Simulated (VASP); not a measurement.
Here is a VASP 6.6.1 calculation.

INCAR

```
PREC     = Accurate       # precision mode
ENCUT    = 600            # plane-wave cutoff, eV
EDIFF    = 1E-7           # SCF threshold, eV
ISMEAR   = -1             # smearing method
SIGMA    = 0.02           # smearing width, eV
LREAL    = False          # projectors in reciprocal space
LASPH    = True           # aspherical terms in the spheres
NELM     = 120            # most SCF steps
ALGO     = Normal         # electronic algorithm
ISIF     = 3              # what is computed and relaxed
LWAVE    = False          # write WAVECAR
LCHARG   = False          # write CHGCAR
GGA      = PE             # functional
IBRION   = 2              # ionic algorithm
NSW      = 80             # ionic steps
EDIFFG   = -0.005         # ionic threshold
GGA_COMPAT= False        
NELMIN   = 4
```

The input KPOINTS:

```
regular mesh
0
Gamma
  4 8 4
```

POSCAR

```
ScAl3N4
1.0
    5.0884879746      0.0000000000      0.0000000000
    0.0000000000      3.1160367266      0.0000000000
    0.0000000000      0.0000000000      5.3971339288
Al Sc N
3 1 4
Direct
    0.0000000000      0.0000000000      0.6666666667
    0.0000000000      0.5000000000      0.1666666667
    0.5000000000      0.5000000000      0.8333333333
    0.5000000000      0.0000000000      0.3333333333
    0.6250000000      0.0000000000      0.6666666667
    0.6250000000      0.5000000000      0.1666666667
    0.1250000000      0.5000000000      0.8333333333
    0.1250000000      0.0000000000      0.3333333333
```

Potentials or basis: VASP PAW PBE potentials, release 64 (Al, Sc_sv, N).

Run with:

```bash
$ cat potpaw_PBE.64/Al/POTCAR potpaw_PBE.64/Sc_sv/POTCAR potpaw_PBE.64/N/POTCAR > POTCAR
$ mpirun -np 1 vasp_std > vasp.out
```

Question: What does it give for the band gap on the k mesh?

Answer: 3.48 eV (least direct gap 3.68 eV).

Question: Predict the relaxed cell.

Answer: a = 5.082 Å, b = 3.222 Å, c = 5.643 Å, α = 90.00°, β = 89.69°, γ = 90.00°.

Final structure:
```
Al Sc N
1.0
     5.08166    0.00000    0.01396
     0.00000    3.22193    0.00000
     0.01491    0.00000    5.64311
Al Sc N
3 1 4
Direct
  0.00337 0.00000 0.67314
  0.00160 0.50000 0.15957
  0.50597 0.50000 0.83378
  0.51335 0.00000 0.33426
  0.62778 0.00000 0.68856
  0.63065 0.50000 0.14344
  0.12630 0.50000 0.83218
  0.09099 0.00000 0.33505
```

A k mesh can miss the band edges.

The PBE cell relaxation behind this (8 atoms in its input) needed 26 min of wall time on one MPI rank of virtual AMD Turin. The host was shared, so the time is rough.
